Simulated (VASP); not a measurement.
# AlNi (Pm-3m) in VASP: relaxation of cell and atoms with PBEsol

Aim: the relaxation of cell and atoms of AlNi with PBEsol.

All numbers are computed with VASP 6.6.1; they aren't measurements. Logs are shortened: lines on timing, memory, paths and dates and some standing lists are left out, and cuts for length are marked.

## 1. The cell of the first run

The structure is cubic, space group Pm-3m (No. 221). Conventional cell: a = 2.881 Å, b = 2.881 Å, c = 2.881 Å, α = 90.00°, β = 90.00°, γ = 90.00°. Within 3.3 Å of Al (site symmetry m-3m) lie 8 Ni at 2.50 Å and 6 Al at 2.88 Å. Within 3.3 Å of Ni (site symmetry m-3m) lie 8 Al at 2.50 Å and 6 Ni at 2.88 Å.

## 2. Relaxation of cell and atoms, PBEsol

INCAR

```
PREC = Accurate
ENCUT = 600
EDIFF = 1E-7
ISMEAR = -1
SIGMA = 0.05
LREAL = F
LASPH = T
NELM = 120
ALGO = Normal
ISIF = 3
LWAVE = F
LCHARG = F
GGA = PS
IBRION = 2
NSW = 100
EDIFFG = -0.002
GGA_COMPAT = F
NELMIN = 4
```

KPOINTS

```
regular mesh
0
Gamma
  14 14 14
```

POSCAR

```
AlNi
1.0
    2.8810000000      0.0000000000      0.0000000000
    0.0000000000      2.8810000000      0.0000000000
    0.0000000000      0.0000000000      2.8810000000
Al Ni
1 1
Direct
    0.0000000000      0.0000000000      0.0000000000
    0.5000000000      0.5000000000      0.5000000000
```

Potentials or basis: VASP PAW PBE potentials, release 64 (Al, Ni).

Launch:

```bash
cat potpaw_PBE.64/Al/POTCAR potpaw_PBE.64/Ni/POTCAR > POTCAR
mpirun -np 1 vasp_std > vasp.out
```

OUTCAR:

```text
PREC = Accurate
   ENCUT = 600
   EDIFF = 1E-7
   ISMEAR = -1
   LREAL = F
   LASPH = T
   NELM = 120
   ISIF = 3
   GGA = PS
   IBRION = 2
   NSW = 100
   EDIFFG = -0.002
   NELMIN = 4

 ion  position               nearest neighbor table
   1  0.000  0.000  0.000-   2 2.50   2 2.50   2 2.50   2 2.50   2 2.50   2 2.50   2 2.50   2 2.50

   2  0.500  0.500  0.500-   1 2.50   1 2.50   1 2.50   1 2.50   1 2.50   1 2.50   1 2.50   1 2.50

  LATTYP: Found a simple cubic cell.
 ALAT       =     2.8810000000

  Lattice vectors:

 A1 = (   2.8810000000,   0.0000000000,   0.0000000000)
 A2 = (   0.0000000000,   2.8810000000,   0.0000000000)
 A3 = (   0.0000000000,   0.0000000000,   2.8810000000)

Analysis of symmetry for initial positions (statically):
=====================================================================
 Subroutine PRICEL returns:
 Original cell was already a primitive cell.

 Routine SETGRP: Setting up the symmetry group for a
 simple cubic supercell.

 Subroutine GETGRP returns: Found 48 space group operations
 (whereof 48 operations were pure point group operations)
 out of a pool of 48 trial point group operations.

The static configuration has the point symmetry O_h .

Analysis of symmetry for dynamics (positions and initial velocities):
=====================================================================
 Subroutine PRICEL returns:
 Original cell was already a primitive cell.

 Routine SETGRP: Setting up the symmetry group for a
 simple cubic supercell.

 Subroutine GETGRP returns: Found 48 space group operations
 (whereof 48 operations were pure point group operations)
 out of a pool of 48 trial point group operations.

The dynamic configuration has the point symmetry O_h .

 Subroutine INISYM returns: Found 48 space group operations
 (whereof 48 operations are pure point group operations),
 and found     1 'primitive' translations

----------------------------------------------------------------------------------------

                                     Primitive cell

  volume of cell :      23.9128

  direct lattice vectors                    reciprocal lattice vectors
     2.881000000  0.000000000  0.000000000     0.347101701  0.000000000  0.000000000
     0.000000000  2.881000000  0.000000000     0.000000000  0.347101701  0.000000000
     0.000000000  0.000000000  2.881000000     0.000000000  0.000000000  0.347101701

  length of vectors
     2.881000000  2.881000000  2.881000000     0.347101701  0.347101701  0.347101701

  position of ions in fractional coordinates (direct lattice)
     0.000000000  0.000000000  0.000000000
     0.500000000  0.500000000  0.500000000

  ion indices of the primitive-cell ions
   primitive index   ion index
                 1           1
                 2           2

----------------------------------------------------------------------------------------

 KPOINTS: regular mesh

Automatic generation of k-mesh.
 Grid dimensions read from file:
 generate k-points for:   14   14   14

 Generating k-lattice:

  Cartesian coordinates                     Fractional coordinates (reciprocal lattice)
     0.024792979  0.000000000  0.000000000     0.071428571  0.000000000  0.000000000
     0.000000000  0.024792979  0.000000000     0.000000000  0.071428571  0.000000000
     0.000000000  0.000000000  0.024792979     0.000000000  0.000000000  0.071428571

  Length of vectors
     0.024792979  0.024792979  0.024792979

  Shift w.r.t. Gamma in fractional coordinates (k-lattice)
     0.000000000  0.000000000  0.000000000

 Subroutine IBZKPT returns following result:
 ===========================================

 Found    120 irreducible k-points:

 Following reciprocal coordinates:
            Coordinates               Weight
  0.000000  0.000000  0.000000      1.000000
  0.071429  0.000000  0.000000      6.000000
  0.142857  0.000000  0.000000      6.000000
  0.214286  0.000000  0.000000      6.000000
  0.285714  0.000000  0.000000      6.000000
  0.357143  0.000000  0.000000      6.000000
[... 16 lines left out ...]
  0.285714  0.214286  0.000000     24.000000
  0.357143  0.214286  0.000000     24.000000
 [... further k-points ...]
   k-points           NKPTS =    120   k-points in BZ     NKDIM =    120   number of bands    NBANDS=     10
   number of dos      NEDOS =    301   number of ions     NIONS =      2
   total plane-waves  NPLWV =  13824
   dimension x,y,z NGX =    24 NGY =   24 NGZ =   24
   dimension x,y,z NGXF=    48 NGYF=   48 NGZF=   48
   ions per type =               1   1
   NGX,Y,Z   is equivalent  to a cutoff of  13.85, 13.85, 13.85 a.u.
   NGXF,Y,Z  is equivalent  to a cutoff of  27.70, 27.70, 27.70 a.u.
 SYSTEM =  unknown system
   PREC   = accura    normal or accurate (medium, high low for compatibility)
   ISTART =      0    job   : 0-new  1-cont  2-samecut
   ICHARG =      2    charge: 1-file 2-atom 10-const
   ISPIN  =      1    spin polarized calculation?
   LNONCOLLINEAR =      F non collinear calculations
   LSORBIT =      F    spin-orbit coupling
   LASPH  =      T    aspherical Exc in radial PAW
   ENCUT  =  600.0 eV  44.10 Ry    6.64 a.u.   5.75  5.75  5.75*2*pi/ulx,y,z
   NELM   =    120;   NELMIN=  4; NELMDL= -5     # of ELM steps
   EDIFF  = 0.1E-06   stopping-criterion for ELM
   LREAL  =      F    real-space projection
   EDIFFG = -.2E-02   stopping-criterion for IOM
   NSW    =    100    number of steps for IOM
   IBRION =      2    ionic relax: 0-MD 1-quasi-New 2-CG
   NFREE  =      1    steps in history (QN), initial steepest desc. (CG)
   ISIF   =      3    stress and relaxation
   ISYM   =      2    0-nonsym 1-usesym 2-fastsym
   POTIM  = 0.5000    time-step for ionic-motion
   TEBEG  =    0.0;   TEEND  =   0.0 temperature during run
   PSTRESS=    0.0 pullay stress
   NELECT =      13.0000    total number of electrons
   NUPDOWN=      -1.0000    fix difference up-down
   EMIN   =  10.00;   EMAX   =-10.00  energy-range for DOS
   EFERMI =   0.00;   METHOD = LEGACY
   ISMEAR =    -1;   SIGMA  =   0.05  broadening in eV -4-tet -1-fermi 0-gaus
   EFERMI_NEDOS =   21; number of points for ismear=-14 and -15
   IALGO  =     38    algorithm
   IMIX   =      4    mixing-type and parameters
     AMIX     =   0.40;   BMIX     =  1.00
     AMIX_MAG =   1.60;   BMIX_MAG =  1.00
  volume/ion in A,a.u.               =      11.96        80.69
  Fermi-wavevector in a.u.,A,eV,Ry     =   1.336122  2.524904 24.289410  1.785221
  Thomas-Fermi vector in A             =   2.464773
   LORBIT       =      0    0 simple, 1 ext, 2 COOP (PROOUT), +10 PAW based schemes
   GGA     = PS    functional components
   LHFCALC =     F    Hartree Fock is set to
   AEXX    =    0.0000 exact exchange contribution
   IVDW    =     0    specifies the selected vdW correction
   LEPSILON=     F    determine dielectric tensor
   LRPA    =     F    only Hartree local field effects (RPA)
 conjugate gradient relaxation of ions
 non-spin polarized calculation
  energy-cutoff  :      600.00
  volume of cell :       23.91
 maximum number of plane-waves:       840
 NGX is ok and might be reduce to    24

--------------------------------------- Ionic step        1  -------------------------------------------

 number of electron      13.0000015 magnetization

 Free energy of the ion-electron system (eV)
  ---------------------------------------------------
  ext. energy  EPLUGINS =         0.00000000
  ---------------------------------------------------
  free energy    TOTEN  =       -11.58427040 eV

  energy without entropy =      -11.57629991  energy(sigma->0) =      -11.58028516

 E-fermi :   9.8730     XC(G=0): -12.1660

 val. band max:        9.8625254411   @ k =   0.3571   0.1429   0.1429
 cond. band min:       9.9068162348   @ k =   0.3571   0.2857   0.0714
 fundamental gap:      0.0442907937
 Fermi energy:         9.8729946667

 k-point     1 :       0.0000    0.0000    0.0000
  band No.  band energies     occupation
      1      -1.2340      2.00000
      2       6.6607      2.00000
      3       6.6607      2.00000
      4       8.3550      2.00000
      5       8.3550      2.00000
      6       8.3550      2.00000
      7      15.3935      0.00000
      8      15.3935      0.00000
      9      15.3935      0.00000
     10      18.0430      0.00000

 k-point     2 :       0.0714    0.0000    0.0000
  band No.  band energies     occupation
      1      -1.1399      2.00000
      2       6.6539      2.00000
      3       6.6828      2.00000
      4       8.3141      2.00000
      5       8.3141      2.00000
      6       8.3594      2.00000
      7      14.4203      0.00000
      8      15.5177      0.00000
      9      15.5177      0.00000
     10      18.0487      0.00000
[... 344 lines left out ...]
 POSITION                                       TOTAL-FORCE (eV/Angst)
 -----------------------------------------------------------------------------------
      0.00000      0.00000      0.00000         0.000000      0.000000      0.000000
      1.42428      1.42428      1.42428        -0.000000     -0.000000      0.000000
 -----------------------------------------------------------------------------------
    total drift:                                0.000000      0.000000     -0.000000

  FREE ENERGIE OF THE ION-ELECTRON SYSTEM (eV)
  ---------------------------------------------------
  free  energy   TOTEN  =       -11.5857972550 eV

  energy  without entropy=      -11.5779673543  energy(sigma->0) =      -11.58188230

--------------------------------------- Ionic step        3  -------------------------------------------

 number of electron      13.0000011 magnetization

 Free energy of the ion-electron system (eV)
  ---------------------------------------------------
  ext. energy  EPLUGINS =         0.00000000
  ---------------------------------------------------
  free energy    TOTEN  =       -11.58870925 eV

  energy without entropy =      -11.58081660  energy(sigma->0) =      -11.58476292

 E-fermi :  10.1225     XC(G=0): -12.2578

 val. band max:       10.1184057874   @ k =   0.3571   0.1429   0.1429
 cond. band min:      10.1498639555   @ k =   0.5000   0.5000   0.2857
 fundamental gap:      0.0314581681
 Fermi energy:        10.1225462266

 k-point     1 :       0.0000    0.0000    0.0000
  band No.  band energies     occupation
      1      -1.1223      2.00000
      2       6.8188      2.00000
      3       6.8188      2.00000
      4       8.5657      2.00000
      5       8.5657      2.00000
      6       8.5657      2.00000
      7      15.7240      0.00000
      8      15.7240      0.00000
      9      15.7240      0.00000
     10      18.3543      0.00000

 k-point     2 :       0.0714    0.0000    0.0000
  band No.  band energies     occupation
      1      -1.0270      2.00000
      2       6.8123      2.00000
      3       6.8415      2.00000
      4       8.5237      2.00000
      5       8.5237      2.00000
      6       8.5702      2.00000
      7      14.7360      0.00000
      8      15.8498      0.00000
      9      15.8498      0.00000
     10      18.3586      0.00000
[... 308 lines left out ...]
 POSITION                                       TOTAL-FORCE (eV/Angst)
 -----------------------------------------------------------------------------------
      0.00000      0.00000      0.00000         0.000000      0.000000      0.000000
      1.43148      1.43148      1.43148        -0.000000     -0.000000      0.000000
 -----------------------------------------------------------------------------------
    total drift:                                0.000000      0.000000     -0.000000

  FREE ENERGIE OF THE ION-ELECTRON SYSTEM (eV)
  ---------------------------------------------------
  free  energy   TOTEN  =       -11.5887092487 eV

  energy  without entropy=      -11.5808165992  energy(sigma->0) =      -11.58476292

 reached required accuracy - stopping structural energy minimisation
```

Run time: 43 s. Hardware: 1 thread of Intel Xeon (Emerald Rapids), shared host; peak memory 0.17 GiB.

Results:

```
Free energy                           : -11.5887 eV
Relaxed volume                        : 11.73 Å³/atom
Relaxed cell                          : a = 2.863 Å, b = 2.863 Å, c = 2.863 Å, α = 90.00°, β = 90.00°, γ = 90.00°
Space group after relaxing (to 0.1 Å) : Pm-3m (No. 221)
Energy gained by relaxing             : 2.2 meV/atom
Ionic steps                           : 3
Pressure after relaxing               : 0.0 GPa
Band gap on the k mesh                : zero (an odd number of electrons rules out a gap without spin polarisation)
```

The path:
| step | energy change (eV) | largest force (eV/Å) | pressure (GPa) | volume (Å³) |
| --- | --- | --- | --- | --- |
| 1 | 0.0000 | 0.0000 | -3.13 | 23.91 |
| 2 | -0.0015 | 0.0000 | 2.69 | 23.11 |
| 3 | -0.0044 | 0.0000 | 0.00 | 23.47 |

Final structure:
```
CELL_PARAMETERS angstrom
2.86296 0.00000 0.00000
0.00000 2.86296 0.00000
0.00000 0.00000 2.86296
ATOMIC_POSITIONS crystal
Al 0.00000 0.00000 0.00000
Ni 0.50000 0.50000 0.50000
```

Caveat: the PAW data sets were made with another functional, which shifts forces and pressure a little. Spin polarisation is off, so any magnetic state and its effect on volume and gap are missing.

The gap in the log of VASP goes by the Fermi energy; the results here count the filled bands.